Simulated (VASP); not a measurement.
# H4C16Cl3 in VASP: notebook

H4C16Cl3 is run at these levels: PBEsol; tasks: single point.

All numbers are computed with VASP 6.6.1; they aren't measurements. Logs are shortened: lines on timing, memory, paths and dates and some standing lists are left out, and cuts for length are marked.

### 1 The cell of the first run

The cell holds a slab with vacuum, 23 atoms: a = 5.049 Å, b = 5.049 Å, c = 18.486 Å, α = 90.00°, β = 90.00°, γ = 60.00°.

### 2 Single point, PBEsol

INCAR reads:

```
PREC = Accurate
ENCUT = 520
EDIFF = 1E-6
ISMEAR = -1
SIGMA = 0.05
LREAL = False
LASPH = True
NELM = 120
ALGO = Normal
ISIF = 2
LWAVE = False
LCHARG = False
GGA = PS
NBANDS = 62
GGA_COMPAT = False
NELMDL = -8
```

KPOINTS reads:

```
regular mesh
0
Gamma
  3 3 1
```

POSCAR reads:

```
H4C16Cl3
1.0
    5.0487420000      0.0000000000      0.0000000000
    2.5243710000      4.3723390000      0.0000000000
    0.0000000000      0.0000000000     18.4864260000
H C Cl
4 16 3
Direct
    0.1666721879      0.1666613682      0.0540937442
    0.6666779319      0.1666613682      0.0540937442
    0.1666715721      0.6666683439      0.0540937442
    0.6666575092      0.6666683439      0.0540937442
    0.1666721879      0.1666613682      0.1135968629
    0.6666779319      0.1666613682      0.1135968629
    0.1666715721      0.6666683439      0.1135968629
    0.6666575092      0.6666683439      0.1135968629
   -0.1666613682      0.3333227364      0.1414713693
    0.3333443758      0.3333227364      0.1414713693
   -0.1666619840      0.8333297121      0.1414713693
    0.3333437600      0.8333297121      0.1414713693
   -0.1697085845      0.3415563157      0.2242185699
    0.3120080593      0.3633981720      0.2208539390
   -0.1691292449      0.8553774078      0.2240779261
    0.3400435254      0.8362114648      0.2217573045
    0.0188281063      0.0038194660      0.2465376488
    0.4989426054      0.0114355268      0.2446281396
   -0.0039538629      0.5089038156      0.2524987794
    0.5087580244      0.5047641548      0.2483119236
    0.4761221684     -0.0034535291      0.3413748012
    0.0091996724      0.5124259578      0.3530752780
    0.5235279287      0.4943578254      0.3432139885
```

Potentials or basis: VASP PAW PBE potentials, release 64 (H, C, Cl).

Run with:

```
cat potpaw_PBE.64/H/POTCAR potpaw_PBE.64/C/POTCAR potpaw_PBE.64/Cl/POTCAR > POTCAR
mpirun -np 1 vasp_std > vasp.out
```

OUTCAR:

```text
PREC = Accurate
   ENCUT = 520
   EDIFF = 1E-6
   ISMEAR = -1
   LREAL = False
   LASPH = True
   NELM = 120
   ISIF = 2
   GGA = PS
   NELMDL = -8

 ion  position               nearest neighbor table
   1  0.167  0.167  0.054-   5 1.10
   2  0.667  0.167  0.054-   6 1.10
   3  0.167  0.667  0.054-   7 1.10
   4  0.667  0.667  0.054-   8 1.10
   5  0.167  0.167  0.114-   1 1.10  12 1.55   9 1.55  10 1.55
   6  0.667  0.167  0.114-   2 1.10   9 1.55  11 1.55  10 1.55
   7  0.167  0.667  0.114-   3 1.10  11 1.55  12 1.55  10 1.55
   8  0.667  0.667  0.114-   4 1.10  12 1.55  11 1.55   9 1.55
   9  0.833  0.333  0.141-  13 1.53   6 1.55   5 1.55   8 1.55
  10  0.333  0.333  0.141-  14 1.47   6 1.55   5 1.55   7 1.55
  11  0.833  0.833  0.141-  15 1.53   6 1.55   7 1.55   8 1.55
  12  0.333  0.833  0.141-  16 1.48   8 1.55   5 1.55   7 1.55
  13  0.830  0.342  0.224-  20 1.47   9 1.53  17 1.54  19 1.55
  14  0.312  0.363  0.221-  10 1.47  19 1.50  20 1.57  18 1.60
  15  0.831  0.855  0.224-  18 1.50  11 1.53  17 1.53  19 1.60
  16  0.340  0.836  0.222-  17 1.48  12 1.48  18 1.52  20 1.53
  17  0.019  0.004  0.247-  16 1.48  15 1.53  13 1.54
  18  0.499  0.011  0.245-  15 1.50  16 1.52  14 1.60  21 1.80
  19  0.996  0.509  0.252-  14 1.50  13 1.55  15 1.60  22 1.86
  20  0.509  0.505  0.248-  13 1.47  16 1.53  14 1.57  23 1.76
  21  0.476  0.997  0.341-  18 1.80  23 2.42  22 2.50  22 2.59  23 2.64
  22  0.009  0.512  0.353-  19 1.86  21 2.50  23 2.51  23 2.56  21 2.59
  23  0.524  0.494  0.343-  20 1.76  21 2.42  22 2.51  22 2.56  21 2.64

  LATTYP: Found a hexagonal cell.
 ALAT       =     5.0487421480
 C/A-ratio  =     3.6615904434

  Lattice vectors:

 A1 = (  -2.5243710000,  -4.3723390000,   0.0000000000)
 A2 = (   5.0487420000,   0.0000000000,   0.0000000000)
 A3 = (   0.0000000000,   0.0000000000,  18.4864260000)

Analysis of symmetry for initial positions (statically):
=====================================================================
 Subroutine PRICEL returns:
 Original cell was already a primitive cell.

 Routine SETGRP: Setting up the symmetry group for a
 hexagonal supercell.

 Subroutine GETGRP returns: Found  1 space group operations
 (whereof  1 operations were pure point group operations)
 out of a pool of 24 trial point group operations.

The static configuration has the point symmetry C_1 .

Analysis of symmetry for dynamics (positions and initial velocities):
=====================================================================
 Subroutine PRICEL returns:
 Original cell was already a primitive cell.

 Routine SETGRP: Setting up the symmetry group for a
 hexagonal supercell.

 Subroutine GETGRP returns: Found  1 space group operations
 (whereof  1 operations were pure point group operations)
 out of a pool of 24 trial point group operations.

The dynamic configuration has the point symmetry C_1 .

 Subroutine INISYM returns: Found  1 space group operations
 (whereof  1 operations are pure point group operations),
 and found     1 'primitive' translations

----------------------------------------------------------------------------------------

                                     Primitive cell

  volume of cell :     408.0844

  direct lattice vectors                    reciprocal lattice vectors
     5.048742000  0.000000000  0.000000000     0.198069143 -0.114355268  0.000000000
     2.524371000  4.372339000  0.000000000     0.000000000  0.228710537  0.000000000
     0.000000000  0.000000000 18.486426000     0.000000000  0.000000000  0.054093744

  length of vectors
     5.048742000  5.048742148 18.486426000     0.228710544  0.228710537  0.054093744

  position of ions in fractional coordinates (direct lattice)
     0.166672188  0.166661368  0.054093744
     0.666677932  0.166661368  0.054093744
     0.166671572  0.666668344  0.054093744
     0.666657509  0.666668344  0.054093744
     0.166672188  0.166661368  0.113596863
     0.666677932  0.166661368  0.113596863
[... 15 lines left out ...]
     0.009199672  0.512425958  0.353075278
     0.523527929  0.494357825  0.343213988

  ion indices of the primitive-cell ions
   primitive index   ion index
                 1           1
                 2           2
                 3           3
                 4           4
                 5           5
                 6           6
[... 15 lines left out ...]
                22          22
                23          23

----------------------------------------------------------------------------------------

 KPOINTS: regular mesh

Automatic generation of k-mesh.
 Grid dimensions read from file:
 generate k-points for:    3    3    1

 Generating k-lattice:

  Cartesian coordinates                     Fractional coordinates (reciprocal lattice)
     0.066023048 -0.038118423  0.000000000     0.333333333  0.000000000  0.000000000
     0.000000000  0.076236846  0.000000000     0.000000000  0.333333333  0.000000000
     0.000000000  0.000000000  0.054093744     0.000000000  0.000000000  1.000000000

  Length of vectors
     0.076236848  0.076236846  0.054093744

  Shift w.r.t. Gamma in fractional coordinates (k-lattice)
     0.000000000  0.000000000  0.000000000

 Subroutine IBZKPT returns following result:
 ===========================================

 Found      5 irreducible k-points:

 Following reciprocal coordinates:
            Coordinates               Weight
  0.000000  0.000000  0.000000      1.000000
  0.333333  0.000000  0.000000      2.000000
  0.333333  0.333333  0.000000      2.000000
  0.000000  0.333333  0.000000      2.000000
 -0.333333  0.333333  0.000000      2.000000
   k-points           NKPTS =      5   k-points in BZ     NKDIM =      5   number of bands    NBANDS=     62
   number of dos      NEDOS =    301   number of ions     NIONS =     23
   total plane-waves  NPLWV = 224000
   dimension x,y,z NGX =    40 NGY =   40 NGZ =  140
   dimension x,y,z NGXF=    80 NGYF=   80 NGZF=  280
   ions per type =               4  16   3
   NGX,Y,Z   is equivalent  to a cutoff of  13.17, 13.17, 12.59 a.u.
   NGXF,Y,Z  is equivalent  to a cutoff of  26.34, 26.34, 25.18 a.u.
 SYSTEM =  unknown system
   PREC   = accura    normal or accurate (medium, high low for compatibility)
   ISTART =      0    job   : 0-new  1-cont  2-samecut
   ICHARG =      2    charge: 1-file 2-atom 10-const
   ISPIN  =      1    spin polarized calculation?
   LNONCOLLINEAR =      F non collinear calculations
   LSORBIT =      F    spin-orbit coupling
   LASPH  =      T    aspherical Exc in radial PAW
   ENCUT  =  520.0 eV  38.22 Ry    6.18 a.u.   9.39  9.39 34.37*2*pi/ulx,y,z
   NELM   =    120;   NELMIN=  2; NELMDL= -8     # of ELM steps
   EDIFF  = 0.1E-05   stopping-criterion for ELM
   LREAL  =      F    real-space projection
   EDIFFG = 0.1E-04   stopping-criterion for IOM
   NSW    =      0    number of steps for IOM
   IBRION =     -1    ionic relax: 0-MD 1-quasi-New 2-CG
   NFREE  =      0    steps in history (QN), initial steepest desc. (CG)
   ISIF   =      2    stress and relaxation
   ISYM   =      2    0-nonsym 1-usesym 2-fastsym
   POTIM  = 0.5000    time-step for ionic-motion
   TEBEG  =    0.0;   TEEND  =   0.0 temperature during run
   PSTRESS=    0.0 pullay stress
   NELECT =      89.0000    total number of electrons
   NUPDOWN=      -1.0000    fix difference up-down
   EMIN   =  10.00;   EMAX   =-10.00  energy-range for DOS
   EFERMI =   0.00;   METHOD = LEGACY
   ISMEAR =    -1;   SIGMA  =   0.05  broadening in eV -4-tet -1-fermi 0-gaus
   EFERMI_NEDOS =   21; number of points for ismear=-14 and -15
   IALGO  =     38    algorithm
   IMIX   =      4    mixing-type and parameters
     AMIX     =   0.40;   BMIX     =  1.00
     AMIX_MAG =   1.60;   BMIX_MAG =  1.00
  volume/ion in A,a.u.               =      17.74       119.73
  Fermi-wavevector in a.u.,A,eV,Ry     =   0.985420  1.862174 13.211981  0.971053
  Thomas-Fermi vector in A             =   2.116726
   LORBIT       =      0    0 simple, 1 ext, 2 COOP (PROOUT), +10 PAW based schemes
   GGA     = PS    functional components
   LHFCALC =     F    Hartree Fock is set to
   AEXX    =    0.0000 exact exchange contribution
   IVDW    =     0    specifies the selected vdW correction
   LEPSILON=     F    determine dielectric tensor
   LRPA    =     F    only Hartree local field effects (RPA)
 non-spin polarized calculation
  energy-cutoff  :      520.00
  volume of cell :      408.08
 maximum number of plane-waves:     11049
 NGX is ok and might be reduce to    40
   NGX = 19   NGY = 19   NGZ = 69

 number of electron      89.0000000 magnetization

 Free energy of the ion-electron system (eV)
  ---------------------------------------------------
  ext. energy  EPLUGINS =         0.00000000
  ---------------------------------------------------
  free energy    TOTEN  =      -166.73403329 eV

  energy without entropy =     -166.67031880  energy(sigma->0) =     -166.70217605

 E-fermi :   1.7974     XC(G=0):  -5.2995

 val. band max:        1.7846598306   @ k =   0.3333   0.0000   0.0000
 cond. band min:       1.8090221417   @ k =  -0.3333   0.3333   0.0000
 fundamental gap:      0.0243623111
 Fermi energy:         1.7974099515

 k-point     1 :       0.0000    0.0000    0.0000
  band No.  band energies     occupation
      1     -20.6521      2.00000
      2     -18.6416      2.00000
      3     -16.2400      2.00000
      4     -16.2211      2.00000
      5     -15.8351      2.00000
      6     -15.2595      2.00000
[... 48 lines left out ...]
     55       6.1538      0.00000
     56       6.4128      0.00000

 k-point     2 :       0.3333    0.0000    0.0000
  band No.  band energies     occupation
      1     -20.0294      2.00000
      2     -18.3016      2.00000
      3     -17.7223      2.00000
      4     -16.5661      2.00000
      5     -16.3595      2.00000
      6     -15.7858      2.00000
[... 48 lines left out ...]
     55       6.7381      0.00000
     56       7.0152      0.00000

 k-point     3 :       0.3333    0.3333    0.0000
  band No.  band energies     occupation
      1     -20.0010      2.00000
      2     -18.2203      2.00000
      3     -17.9520      2.00000
      4     -16.5471      2.00000
      5     -16.3270      2.00000
      6     -15.6914      2.00000
[... 48 lines left out ...]
     55       6.7551      0.00000
     56       6.9396      0.00000

 k-point     4 :       0.0000    0.3333    0.0000
  band No.  band energies     occupation
      1     -20.0067      2.00000
      2     -18.2597      2.00000
      3     -17.8880      2.00000
      4     -16.5647      2.00000
      5     -16.2484      2.00000
      6     -15.7604      2.00000
[... 48 lines left out ...]
     55       6.6813      0.00000
     56       6.8938      0.00000

 k-point     5 :      -0.3333    0.3333    0.0000
  band No.  band energies     occupation
      1     -19.0497      2.00000
      2     -18.7823      2.00000
      3     -18.2306      2.00000
      4     -17.1778      2.00000
      5     -16.9705      2.00000
      6     -15.9729      2.00000
[... 48 lines left out ...]
     55       7.0599      0.00000
     56       7.0984      0.00000
 [bands above 56 left out]

------------------------ aborting loop because EDIFF is reached ----------------------------------------

  FORCE on cell =-STRESS in cart. coord.  units (eV):
  Direction    XX          YY          ZZ          XY          YZ          ZX
  --------------------------------------------------------------------------------------
  -------------------------------------------------------------------------------------
  Total       16.7334200     14.6914832      8.2796360     -0.9825902     -0.2491612     -3.1769550
  in kB       65.6969691     57.6801345     32.5066238     -3.8577408     -0.9782301    -12.4730220
  external PRESSURE =      51.9612425 kB  Pullay stress =       0.0000000 kB

 VOLUME and BASIS-vectors are now :
 -----------------------------------------------------------------------------
  energy-cutoff  :      520.00
  volume of cell :      408.08
      direct lattice vectors                 reciprocal lattice vectors
     5.048742000  0.000000000  0.000000000     0.198069143 -0.114355268  0.000000000
     2.524371000  4.372339000  0.000000000     0.000000000  0.228710537  0.000000000
     0.000000000  0.000000000 18.486426000     0.000000000  0.000000000  0.054093744

 POSITION                                       TOTAL-FORCE (eV/Angst)
 -----------------------------------------------------------------------------------
      1.26220      0.72870      1.00000         0.026373      0.011081     -0.260915
      3.78660      0.72870      1.00000        -0.039319      0.080714     -0.262106
      2.52440      2.91490      1.00000         0.010663      0.064356     -0.314831
      5.04870      2.91490      1.00000         0.052018      0.017423     -0.460293
      1.26220      0.72870      2.10000        -0.124989      0.000341      1.188340
      3.78660      0.72870      2.10000         0.098293     -0.035732      1.429292
[... 15 lines left out ...]
      1.34000      2.24050      6.52710         0.291533      0.794275     -0.746051
      3.89110      2.16150      6.34480        -1.161769     -1.601161      0.121798
 -----------------------------------------------------------------------------------
    total drift:                               -0.000435      0.000028      0.000165

  FREE ENERGIE OF THE ION-ELECTRON SYSTEM (eV)
  ---------------------------------------------------
  free  energy   TOTEN  =      -166.7340332912 eV

  energy  without entropy=     -166.6703188026  energy(sigma->0) =     -166.70217605
```

It took 11 min on 1 thread of Intel Xeon 8259CL, shared host; peak memory 0.56 GiB.

What came out:

```yaml
Free_energy: -166.7340 eV
Largest_force: 4.620 eV/Å
Band_gap_on_the_k_mesh: zero (an odd number of electrons rules out a gap without spin polarisation)
```

Forces on the atoms (eV/Å):
```
H    0.026  0.011 -0.261
H   -0.039  0.081 -0.262
H    0.011  0.064 -0.315
H    0.052  0.017 -0.460
C   -0.125  0.000  1.188
C    0.098 -0.036  1.429
C   -0.039  0.203  0.681
C    0.035  0.012  0.554
C    0.355  0.778 -1.619
C   -0.423  1.086 -2.681
C    0.025 -0.060 -1.674
C    0.522 -0.415 -2.696
C    1.910 -2.044  0.308
C    1.614 -3.322  2.776
C    1.052 -1.538  0.855
C   -0.298  0.861  0.573
C   -2.706  0.842  0.611
C   -0.142  0.604  1.801
C   -0.284  1.828 -0.599
C   -1.509  0.730  0.449
Cl   0.734  1.104 -0.034
Cl   0.292  0.794 -0.746
Cl  -1.162 -1.601  0.122
```

Caveat: the k points lie up to 0.48 Å⁻¹ apart, too coarse for converged energies and pressures of a metal; the atoms stand as in a frame of molecular dynamics; there is no dipole correction, which matters where the two faces differ; the PAW data sets were made with another functional, which shifts forces and pressure a little; an odd number of electrons without spin polarisation forces a metal; a magnetic or distorted state may lie lower.

### 3 Single point, PBEsol

INCAR reads:

```
SYSTEM = H4C16Cl3
PREC = Accurate
ENCUT = 520
EDIFF = 1E-6
ISMEAR = -1
SIGMA = 0.05
LREAL = .FALSE.
LASPH = .TRUE.
NELM = 120
ALGO = Normal
ISIF = 2
LWAVE = .FALSE.
LCHARG = .FALSE.
GGA = PS
NBANDS = 62
GGA_COMPAT = .FALSE.
NELMDL = -8
```

KPOINTS reads:

```
regular mesh
0
G
  3 3 1
  0 0 0
```

POSCAR reads:

```
H4C16Cl3
1.0
    5.0487420000      0.0000000000      0.0000000000
    2.5243710000      4.3723390000      0.0000000000
    0.0000000000      0.0000000000     18.4864260000
H C Cl
4 16 3
Direct
    0.1666721879      0.1666613682      0.0540937442
    0.6666779319      0.1666613682      0.0540937442
    0.1666715721      0.6666683439      0.0540937442
    0.6666575092      0.6666683439      0.0540937442
    0.1666721879      0.1666613682      0.1135968629
    0.6666779319      0.1666613682      0.1135968629
    0.1666715721      0.6666683439      0.1135968629
    0.6666575092      0.6666683439      0.1135968629
   -0.1666613682      0.3333227364      0.1414713693
    0.3333443758      0.3333227364      0.1414713693
   -0.1666619840      0.8333297121      0.1414713693
    0.3333437600      0.8333297121      0.1414713693
   -0.1668898311      0.3475256608      0.2221467795
    0.3335888157      0.3480059529      0.2236073106
   -0.1489937765      0.8321404173      0.2257764697
    0.3234628794      0.8443764310      0.2255546854
    0.0056114261      0.0021270080      0.2535914730
    0.5111979861     -0.0118472058      0.2494100266
    0.0121469309      0.5005101389      0.2523148606
    0.4950559769      0.5259884927      0.2476573893
    0.4805853080     -0.0130136295      0.3405363481
   -0.0051222978      0.5331471325      0.3514254188
    0.5429481364      0.4544478367      0.3421753886
```

Potentials or basis: VASP PAW PBE potentials, release 64 (H, C, Cl).

Run with:

```
cat potpaw_PBE.64/H/POTCAR potpaw_PBE.64/C/POTCAR potpaw_PBE.64/Cl/POTCAR > POTCAR
mpirun -np 1 vasp_std > vasp.out
```

It took 12 min on 1 thread of Intel Xeon 8259CL, shared host; peak memory 0.56 GiB.

The run converged. Its results:

```yaml
Free_energy: -166.8519 eV
Largest_force: 3.934 eV/Å
Band_gap_on_the_k_mesh: zero (an odd number of electrons rules out a gap without spin polarisation)
```

Forces in eV/Å, atoms in the order of the input:
```
H    0.048  0.011 -0.296
H    0.007  0.019 -0.268
H    0.033  0.002 -0.345
H    0.006  0.059 -0.426
C   -0.028 -0.094  1.262
C    0.024 -0.083  1.616
C   -0.002  0.154  0.923
C    0.018  0.102  0.996
C    0.598  0.528 -1.939
C   -0.057  0.455 -1.469
C    0.369 -0.353 -1.052
C   -0.006  0.097 -1.418
C   -0.014 -2.039  2.366
C    0.233 -2.077  0.732
C   -1.006  0.859  0.209
C    0.692  0.793 -1.087
C   -0.764  1.806 -1.558
C    0.668  2.319 -0.493
C   -0.950  0.993 -0.753
C    0.009 -3.866  0.729
Cl  -1.144  1.023  1.916
Cl   1.584 -0.736 -0.302
Cl  -0.315  0.029  0.656
```

Levels at points of the mesh, in eV from the Fermi level:
| k point | band 43 | band 44 | band 45 | band 46 | band 47 | band 48 |
| --- | --- | --- | --- | --- | --- | --- |
| (0.00, 0.00, 0.00) | -0.27 | 0.02 | 0.07 | 1.11 | 1.99 | 2.87 |

Caveat: the k points lie up to 0.48 Å⁻¹ apart, too coarse for converged energies and pressures of a metal; the atoms stand as in a frame of molecular dynamics; there is no dipole correction, which matters where the two faces differ; the PAW data sets were made with another functional, which shifts forces and pressure a little; an odd number of electrons without spin polarisation forces a metal; a magnetic or distorted state may lie lower.

The gap in the log of VASP goes by the Fermi energy; the results here count the filled bands.